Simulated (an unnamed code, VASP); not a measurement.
One calculation of C, two programs

Contents of INCAR:

```
PREC     = Accurate       # precision mode
ENCUT    = 600            # plane-wave cutoff, eV
EDIFF    = 1E-6           # SCF threshold, eV
ISMEAR   = 0              # smearing method
SIGMA    = 0.05           # smearing width, eV
LREAL    = False          # projectors in reciprocal space
LASPH    = True           # aspherical terms in the spheres
NELM     = 120            # most SCF steps
ALGO     = Normal         # electronic algorithm
ISIF     = 2              # what is computed and relaxed
LWAVE    = False          # write WAVECAR
LCHARG   = False          # write CHGCAR
GGA      = PE             # functional
NBANDS   = 26             # bands
GGA_COMPAT= False
```

File KPOINTS:

```
Automatic mesh
0
Gamma
  12 12 4
```

The input POSCAR:

```
C
1.0
    2.5180642186      0.0000000000      0.0000000000
   -1.2590321093      2.1807075817      0.0000000000
    0.0000000000      0.0000000000      8.3046919353
C
8
Direct
   -0.0567058820     -0.0212774974      0.0929732494
    0.0567058820      0.0212774974      0.5929732494
    0.0567058820      0.0212774974      0.4070267506
   -0.0567058820     -0.0212774974      0.9070267506
    0.2868985988      0.6492431665      0.1555299995
    0.7131014012      0.3507568335      0.6555299995
    0.3797680679      0.6840901669      0.3444700005
    0.6202319321      0.3159098331      0.8444700005
```

Input for the unnamed code:

```yaml
crystal:
  lattice:
    - [2.5180642186, 0.0, 0.0]
    - [-1.2590321093, 2.1807075817, 0.0]
    - [0.0, 0.0, 8.3046919353]
  atoms:
    - { symbol: C, position: [-0.056705882, -0.0212774974, 0.0929732494] }
    - { symbol: C, position: [0.056705882, 0.0212774974, 0.5929732494] }
    - { symbol: C, position: [0.056705882, 0.0212774974, 0.4070267506] }
    - { symbol: C, position: [-0.056705882, -0.0212774974, 0.9070267506] }
    - { symbol: C, position: [0.2868985988, 0.6492431665, 0.1555299995] }
    - { symbol: C, position: [0.7131014012, 0.3507568335, 0.6555299995] }
    - { symbol: C, position: [0.3797680679, 0.6840901669, 0.3444700005] }
    - { symbol: C, position: [0.6202319321, 0.3159098331, 0.8444700005] }
basis:
  ecutwfc: 520.0
kpoints:
  mp_grid: { grid: [12, 12, 4] }
hamiltonian:
  xc: pbe
  pseudopotentials: { kind: paw, paw: { folder: soft_1 } }
scf:
  occupations: { method: gaussian, width: 0.05 }
output:
  forces: true
  stress: true
  eigenvalues: true
  write_density: true
  write_potential: true
  elf: true
  volumetric_format: npy
```

Change from the starting cell: mode 4 frozen in at -0.116 Å and mode 5 at -0.046 Å (largest displacements).

Alike in both runs: task single point; functional PBE; k mesh 12 × 12 × 4; occupations gaussian, width 0.05 eV; no spin polarisation.

|  | VASP | unnamed code |
| --- | --- | --- |
| version | VASP 6.6.1 | unnamed code |
| potentials or method | VASP PAW PBE potentials, release 64 (C) | scalar-relativistic, plane waves, PAW |
| plane-wave cutoff (eV) | 600 | 520 |
| valence electrons in the cell | 32 | 32 |

|  | VASP | unnamed code | unnamed code less VASP |
| --- | --- | --- | --- |
| gap on the k mesh at the Fermi level (eV) | 4.48 | 4.49 | +0.009 |
| least direct gap on the mesh (eV) | 5.33 | 5.34 | +0.006 |
| pressure (GPa) | 0.1 | 0.2 | +0.04 |
| traceless stress, the component that is largest in VASP (GPa) | -1.04 | -1.06 | -0.020 |
| rms of the force components (eV/Å) | 0.444 | 0.444 | -0.0005 |

Atom by atom the forces differ by 0.006 eV/Å (rms over components).

Time and hardware:

|  | unnamed code | VASP |
| --- | --- | --- |
| wall time | 42 s | not given |
| run on | 2 threads | 1 core |
| processor | Arm Neoverse N1 | virtual AMD Turin |
| launch command | `dft run input.yaml --threads 2 --pin off --max-ram 4096MiB --backend cpu --events-out ev --progress --plain --runs-dir out` | `mpirun -np 1 vasp_std > vasp.out` |

Each run was timed once on a shared host, so it is rough. A time includes anything else that the run computed. The unnamed code was a development build. These times show the scale of the cost.
